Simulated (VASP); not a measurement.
# TaSi2 (P6_222) in VASP: a series of runs

TaSi2 is run at these levels: RPBE+D3(BJ), RPBE+D4; tasks: single point, relaxation of cell and atoms.

All numbers are computed with VASP 6.6.1; they aren't measurements. Logs are shortened: lines on timing, memory, paths and dates and some standing lists are left out, and cuts for length are marked.

**1. The cell of the first run**

It takes space group P6_222 (No. 180, hexagonal). The conventional cell has a = 4.516 Å, b = 4.516 Å, c = 6.323 Å, α = 90.00°, β = 90.00°, γ = 120.00°. Ta (site symmetry 222) has 10 Si at 2.49 to 2.66 Å and 4 Ta at 3.09 Å within 3.3 Å. Within 3.2 Å of Si (site symmetry 2) lie 9 Si at 2.45 to 3.16 Å and 5 Ta at 2.49 to 2.66 Å.

**2. Single point, RPBE+D3(BJ)**

The input, INCAR:

```
PREC = Accurate
ENCUT = 520
EDIFF = 1E-7
ISMEAR = -1
SIGMA = 0.05
LREAL = F
LASPH = T
NELM = 100
ALGO = Normal
ISIF = 2
LWAVE = F
LCHARG = T
GGA = RP
IVDW = 12
LELF = T
LVHAR = T
NBANDS = 38
```

The input, KPOINTS:

```
Automatic mesh
0
Gamma
  7 7 4
```

The input, POSCAR:

```
TaSi2
1.0
    4.5161233088      0.0000000000      0.0000000000
   -2.2580616544      3.9110775120      0.0000000000
    0.0000000000      0.0000000000      6.3231853958
Ta Si
3 6
Direct
    0.0000000000      0.5000000000      0.1666666667
    0.5000000000      0.5000000000      0.8333333333
    0.5000000000      0.0000000000      0.5000000000
    0.3195608892      0.1597804446      0.1666666667
    0.1597804446      0.8402195554      0.8333333333
    0.8402195554      0.6804391108      0.5000000000
    0.6804391108      0.8402195554      0.1666666667
    0.8402195554      0.1597804446      0.8333333333
    0.1597804446      0.3195608892      0.5000000000
```

Potentials or basis: VASP PAW PBE potentials, release 64 (Ta_pv, Si).

Started as:

```sh
cat potpaw_PBE.64/Ta_pv/POTCAR potpaw_PBE.64/Si/POTCAR > POTCAR
mpirun -np 1 vasp_std > vasp.out
```

OUTCAR:

```text
PREC = Accurate
   ENCUT = 520
   EDIFF = 1E-7
   ISMEAR = -1
   LREAL = F
   LASPH = T
   NELM = 100
   ISIF = 2
   GGA = RP
   IVDW = 12
 IVDW          = 12

 ion  position               nearest neighbor table
   1  0.000  0.500  0.167-   6 2.49   9 2.49   8 2.49   5 2.49   4 2.58   7 2.58   7 2.58   4 2.58
                             7 2.66   4 2.66   3 3.09   3 3.09   2 3.09   2 3.09
   2  0.500  0.500  0.833-   6 2.49   9 2.49   7 2.49   4 2.49   8 2.58   5 2.58   5 2.58   8 2.58
                             8 2.66   5 2.66   3 3.09   3 3.09   1 3.09   1 3.09
   3  0.500  0.000  0.500-   5 2.49   8 2.49   7 2.49   4 2.49   6 2.58   9 2.58   9 2.58   6 2.58
                             9 2.66   6 2.66   2 3.09   1 3.09   2 3.09   1 3.09
   4  0.320  0.160  0.167-   9 2.45   5 2.45   3 2.49   2 2.49   7 2.50   1 2.58   1 2.58   1 2.66
                             7 2.66   7 2.66   6 3.02   8 3.02
   5  0.160  0.840  0.833-   6 2.45   4 2.45   3 2.49   1 2.49   8 2.50   2 2.58   2 2.58   2 2.66
                             8 2.66   8 2.66   9 3.02   7 3.02
   6  0.840  0.680  0.500-   7 2.45   5 2.45   2 2.49   1 2.49   9 2.50   3 2.58   3 2.58   3 2.66
                             9 2.66   9 2.66   8 3.02   4 3.02
   7  0.680  0.840  0.167-   6 2.45   8 2.45   3 2.49   2 2.49   4 2.50   1 2.58   1 2.58   1 2.66
                             4 2.66   4 2.66   9 3.02   5 3.02
   8  0.840  0.160  0.833-   9 2.45   7 2.45   3 2.49   1 2.49   5 2.50   2 2.58   2 2.58   2 2.66
                             5 2.66   5 2.66   6 3.02   4 3.02
   9  0.160  0.320  0.500-   4 2.45   8 2.45   2 2.49   1 2.49   6 2.50   3 2.58   3 2.58   3 2.66
                             6 2.66   6 2.66   7 3.02   5 3.02

  LATTYP: Found a hexagonal cell.
 ALAT       =     4.5161233088
 C/A-ratio  =     1.4001356835

  Lattice vectors:

 A1 = (   4.5161233088,   0.0000000000,   0.0000000000)
 A2 = (  -2.2580616544,   3.9110775120,   0.0000000000)
 A3 = (   0.0000000000,   0.0000000000,   6.3231853958)

Analysis of symmetry for initial positions (statically):
=====================================================================
 Subroutine PRICEL returns:
 Original cell was already a primitive cell.

 Routine SETGRP: Setting up the symmetry group for a
 hexagonal supercell.

 Subroutine GETGRP returns: Found 12 space group operations
 (whereof  4 operations were pure point group operations)
 out of a pool of 24 trial point group operations.

The static configuration has the point symmetry D_2 .
 The point group associated with its full space group is D_6 .

Analysis of symmetry for dynamics (positions and initial velocities):
=====================================================================
 Subroutine PRICEL returns:
 Original cell was already a primitive cell.

 Routine SETGRP: Setting up the symmetry group for a
 hexagonal supercell.

 Subroutine GETGRP returns: Found 12 space group operations
 (whereof  4 operations were pure point group operations)
 out of a pool of 24 trial point group operations.

The dynamic configuration has the point symmetry D_2 .
 The point group associated with its full space group is D_6 .

 Subroutine INISYM returns: Found 12 space group operations
 (whereof  4 operations are pure point group operations),
 and found     1 'primitive' translations

----------------------------------------------------------------------------------------

                                     Primitive cell

  volume of cell :     111.6858

  direct lattice vectors                    reciprocal lattice vectors
     4.516123309  0.000000000  0.000000000     0.221428852  0.127842007  0.000000000
    -2.258061654  3.911077512  0.000000000     0.000000000  0.255684015  0.000000000
     0.000000000  0.000000000  6.323185396     0.000000000  0.000000000  0.158148139

  length of vectors
     4.516123309  4.516123309  6.323185396     0.255684015  0.255684015  0.158148139

  position of ions in fractional coordinates (direct lattice)
     0.000000000  0.500000000  0.166666667
     0.500000000  0.500000000  0.833333333
     0.500000000  0.000000000  0.500000000
     0.319560889  0.159780445  0.166666667
     0.159780445  0.840219555  0.833333333
     0.840219555  0.680439111  0.500000000
     0.680439111  0.840219555  0.166666667
     0.840219555  0.159780445  0.833333333
     0.159780445  0.319560889  0.500000000

  ion indices of the primitive-cell ions
   primitive index   ion index
                 1           1
                 2           2
                 3           3
                 4           4
                 5           5
                 6           6
                 7           7
                 8           8
                 9           9

----------------------------------------------------------------------------------------

 KPOINTS: Automatic mesh

Automatic generation of k-mesh.
 Grid dimensions read from file:
 generate k-points for:    7    7    4

 Generating k-lattice:

  Cartesian coordinates                     Fractional coordinates (reciprocal lattice)
     0.031632693  0.018263144  0.000000000     0.142857143  0.000000000  0.000000000
     0.000000000  0.036526288  0.000000000     0.000000000  0.142857143  0.000000000
     0.000000000  0.000000000  0.039537035     0.000000000  0.000000000  0.250000000

  Length of vectors
     0.036526288  0.036526288  0.039537035

  Shift w.r.t. Gamma in fractional coordinates (k-lattice)
     0.000000000  0.000000000  0.000000000

 Subroutine IBZKPT returns following result:
 ===========================================

 Found     24 irreducible k-points:

 Following reciprocal coordinates:
            Coordinates               Weight
  0.000000  0.000000  0.000000      1.000000
  0.142857  0.000000  0.000000      6.000000
  0.285714  0.000000  0.000000      6.000000
  0.428571  0.000000  0.000000      6.000000
  0.142857  0.142857  0.000000      6.000000
  0.285714  0.142857  0.000000     12.000000
[... 16 lines left out ...]
  0.428571  0.142857  0.500000      6.000000
  0.285714  0.285714  0.500000      6.000000
   k-points           NKPTS =     24   k-points in BZ     NKDIM =     24   number of bands    NBANDS=     38
   number of dos      NEDOS =    301   number of ions     NIONS =      9
   total plane-waves  NPLWV =  62208
   dimension x,y,z NGX =    36 NGY =   36 NGZ =   48
   dimension x,y,z NGXF=    72 NGYF=   72 NGZF=   96
   ions per type =               3   6
   NGX,Y,Z   is equivalent  to a cutoff of  13.25, 13.25, 12.62 a.u.
   NGXF,Y,Z  is equivalent  to a cutoff of  26.50, 26.50, 25.24 a.u.
 SYSTEM =  unknown system
   PREC   = accura    normal or accurate (medium, high low for compatibility)
   ISTART =      0    job   : 0-new  1-cont  2-samecut
   ICHARG =      2    charge: 1-file 2-atom 10-const
   ISPIN  =      1    spin polarized calculation?
   LNONCOLLINEAR =      F non collinear calculations
   LSORBIT =      F    spin-orbit coupling
   LASPH  =      T    aspherical Exc in radial PAW
   ENCUT  =  520.0 eV  38.22 Ry    6.18 a.u.   8.40  8.40 11.76*2*pi/ulx,y,z
   NELM   =    100;   NELMIN=  2; NELMDL= -5     # of ELM steps
   EDIFF  = 0.1E-06   stopping-criterion for ELM
   LREAL  =      F    real-space projection
   EDIFFG = 0.1E-05   stopping-criterion for IOM
   NSW    =      0    number of steps for IOM
   IBRION =     -1    ionic relax: 0-MD 1-quasi-New 2-CG
   NFREE  =      0    steps in history (QN), initial steepest desc. (CG)
   ISIF   =      2    stress and relaxation
   ISYM   =      2    0-nonsym 1-usesym 2-fastsym
   POTIM  = 0.5000    time-step for ionic-motion
   TEBEG  =    0.0;   TEEND  =   0.0 temperature during run
   PSTRESS=    0.0 pullay stress
   NELECT =      57.0000    total number of electrons
   NUPDOWN=      -1.0000    fix difference up-down
   EMIN   =  10.00;   EMAX   =-10.00  energy-range for DOS
   EFERMI =   0.00;   METHOD = LEGACY
   ISMEAR =    -1;   SIGMA  =   0.05  broadening in eV -4-tet -1-fermi 0-gaus
   EFERMI_NEDOS =   21; number of points for ismear=-14 and -15
   IALGO  =     38    algorithm
   IMIX   =      4    mixing-type and parameters
     AMIX     =   0.40;   BMIX     =  1.00
     AMIX_MAG =   1.60;   BMIX_MAG =  1.00
  volume/ion in A,a.u.               =      12.41        83.74
  Fermi-wavevector in a.u.,A,eV,Ry     =   1.308279  2.472289 23.287653  1.711594
  Thomas-Fermi vector in A             =   2.438957
   LORBIT       =      0    0 simple, 1 ext, 2 COOP (PROOUT), +10 PAW based schemes
   GGA     = RP    functional components
   LHFCALC =     F    Hartree Fock is set to
   AEXX    =    0.0000 exact exchange contribution
   IVDW    =    12    specifies the selected vdW correction
   LEPSILON=     F    determine dielectric tensor
   LRPA    =     F    only Hartree local field effects (RPA)
 non-spin polarized calculation
  energy-cutoff  :      520.00
  volume of cell :      111.69
 maximum number of plane-waves:      3077
 NGX is ok and might be reduce to    36
   NGX = 17   NGY = 17   NGZ = 23

 number of electron      56.9999993 magnetization

 Free energy of the ion-electron system (eV)
  ---------------------------------------------------
  ext. energy  EPLUGINS =         0.00000000
  ---------------------------------------------------
  free energy    TOTEN  =       -66.20458475 eV

  energy without entropy =      -66.18206001  energy(sigma->0) =      -66.19332238

 E-fermi :  11.2651     XC(G=0): -12.7694

 val. band max:       11.2223370175   @ k =   0.2857   0.2857   0.2500
 cond. band min:      11.2682603799   @ k =   0.2857   0.2857   0.0000
 fundamental gap:      0.0459233624
 Fermi energy:        11.2650811077

 k-point     1 :       0.0000    0.0000    0.0000
  band No.  band energies     occupation
      1     -22.7721      2.00000
      2     -22.7721      2.00000
      3     -22.7449      2.00000
      4     -22.6570      2.00000
      5     -22.6570      2.00000
      6     -22.4926      2.00000
[... 30 lines left out ...]
     37      16.0092      0.00000
     38      16.2402      0.00000

 k-point     2 :       0.1429    0.0000    0.0000
  band No.  band energies     occupation
      1     -22.8059      2.00000
      2     -22.7790      2.00000
      3     -22.7154      2.00000
      4     -22.6599      2.00000
      5     -22.6547      2.00000
      6     -22.4952      2.00000
[... 30 lines left out ...]
     37      15.7915      0.00000
     38      15.9746      0.00000

 k-point     3 :       0.2857    0.0000    0.0000
  band No.  band energies     occupation
      1     -22.8404      2.00000
      2     -22.7930      2.00000
      3     -22.6956      2.00000
      4     -22.6670      2.00000
      5     -22.6462      2.00000
      6     -22.5036      2.00000
[... 30 lines left out ...]
     37      15.4432      0.00000
     38      16.3909      0.00000

 k-point     4 :       0.4286    0.0000    0.0000
  band No.  band energies     occupation
      1     -22.8588      2.00000
      2     -22.8030      2.00000
      3     -22.6917      2.00000
      4     -22.6732      2.00000
      5     -22.6398      2.00000
      6     -22.5058      2.00000
[... 30 lines left out ...]
     37      15.6993      0.00000
     38      16.4160      0.00000
[... 703 lines left out ...]
      4     -22.6633      2.00000
      5     -22.5817      2.00000
      6     -22.5456      2.00000
[... 30 lines left out ...]
     37      15.4297      0.00000
     38      15.7962      0.00000

 k-point    23 :       0.4286    0.1429    0.5000
  band No.  band energies     occupation
      1     -22.8432      2.00000
      2     -22.8025      2.00000
      3     -22.7749      2.00000
      4     -22.6612      2.00000
      5     -22.5818      2.00000
      6     -22.5439      2.00000
[... 30 lines left out ...]
     37      14.9976      0.00000
     38      15.5961      0.00000

 k-point    24 :       0.2857    0.2857    0.5000
  band No.  band energies     occupation
      1     -22.8373      2.00000
      2     -22.7994      2.00000
      3     -22.7979      2.00000
      4     -22.6348      2.00000
      5     -22.6016      2.00000
      6     -22.5403      2.00000
[... 30 lines left out ...]
     37      15.2746      0.00000
     38      15.7417      0.00000

------------------------ aborting loop because EDIFF is reached ----------------------------------------

 Edisp (eV)  -32.58974

 E8    (eV) :   -22.1360

  FORCE on cell =-STRESS in cart. coord.  units (eV):
  Direction    XX          YY          ZZ          XY          YZ          ZX
  --------------------------------------------------------------------------------------
  -------------------------------------------------------------------------------------
  Total      -0.11240    -0.11240    -0.06774     0.00000     0.00000     0.00000
  in kB      -1.61248    -1.61248    -0.97177     0.00000     0.00000     0.00000
  external pressure =       -1.40 kB  Pullay stress =        0.00 kB

 VOLUME and BASIS-vectors are now :
 -----------------------------------------------------------------------------
  energy-cutoff  :      520.00
  volume of cell :      111.69
      direct lattice vectors                 reciprocal lattice vectors
     4.516123309  0.000000000  0.000000000     0.221428852  0.127842007  0.000000000
    -2.258061654  3.911077512  0.000000000     0.000000000  0.255684015  0.000000000
     0.000000000  0.000000000  6.323185396     0.000000000  0.000000000  0.158148139

 POSITION                                       TOTAL-FORCE (eV/Angst)
 -----------------------------------------------------------------------------------
     -1.12903      1.95554      1.05386         0.000000      0.000000     -0.000000
      1.12903      1.95554      5.26932         0.000000     -0.000000     -0.000000
      2.25806      0.00000      3.16159         0.000000      0.000000      0.000000
      1.08238      0.62491      1.05386        -0.013875     -0.008011      0.000000
     -1.17568      3.28616      5.26932        -0.013875      0.008011      0.000000
      2.25806      2.66125      3.16159         0.000000      0.016021      0.000000
      1.17568      3.28616      1.05386         0.013875      0.008011      0.000000
      3.43374      0.62491      5.26932         0.013875     -0.008011     -0.000000
      0.00000      1.24983      3.16159         0.000000     -0.016021      0.000000
 -----------------------------------------------------------------------------------
    total drift:                                0.000000     -0.000000     -0.000000

  FREE ENERGIE OF THE ION-ELECTRON SYSTEM (eV)
  ---------------------------------------------------
  free  energy   TOTEN  =       -98.7943216993 eV

  energy  without entropy=      -98.7717969525  energy(sigma->0) =      -98.78305933
```

It took 90 s on 1 thread of Intel Xeon Platinum 8375C at 2.90GHz (Ice Lake), shared host; peak memory 0.27 GiB.

Results:

| Quantity | Value |
| --- | --- |
| Free energy | -98.7943 eV |
| Pressure | -0.1 GPa |
| Largest force | 0.016 eV/Å |
| Band gap on the k mesh | zero (an odd number of electrons rules out a gap without spin polarisation) |
| Dispersion energy per atom | -3.621 eV |

Forces in eV/Å, atoms in the order of the input:
```
Ta   0.000  0.000  0.000
Ta   0.000  0.000  0.000
Ta   0.000  0.000  0.000
Si  -0.014 -0.008  0.000
Si  -0.014  0.008  0.000
Si   0.000  0.016  0.000
Si   0.014  0.008  0.000
Si   0.014 -0.008  0.000
Si   0.000 -0.016  0.000
```

Caveat: the PAW data sets were made with another functional, which shifts forces and pressure a little; spin-orbit coupling is left out, which moves the levels of the heavy elements.

[end of part 1 of 2]
